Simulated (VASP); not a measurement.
NiCl, 2 atoms in the cell. It takes space group Fm-3m (No. 225, cubic). Conventional cell: a = 5.296 Å, b = 5.296 Å, c = 5.296 Å, α = 90.00°, β = 90.00°, γ = 90.00°. Cl (site symmetry m-3m) has 6 Ni at 2.65 Å within 3.5 Å. Within 3.5 Å of Ni (site symmetry m-3m) lie 6 Cl at 2.65 Å. 

- Program: VASP 6.6.1
- Task: single point
- Functional: PBE
- Potentials or basis: VASP PAW PBE potentials, release 64 (Cl, Ni)
- Cutoff: 600 eV
- k mesh: 11 × 11 × 11
- Occupations: fermi-dirac, width 0.1 eV
- Spin: no spin polarisation
- Dipole correction: no
- Further INCAR settings: ALGO = Normal; EDIFF = 1e-06; NBANDS = 16

Potentials or basis: VASP PAW PBE potentials, release 64 (Cl, Ni).

Launch:

```console
$ cat potpaw_PBE.64/Cl/POTCAR potpaw_PBE.64/Ni/POTCAR > POTCAR
$ mpirun -np 1 vasp_std > vasp.out
```

Hardware: 1 thread of Intel Xeon 8259CL, with other jobs on the host.

Problem. How long does it take, and how much memory?

Solution. Run time: 34 s on 1 thread of Intel Xeon 8259CL (shared host), peak memory 0.19 GiB. Counts: scf iterations 12, k points 56.
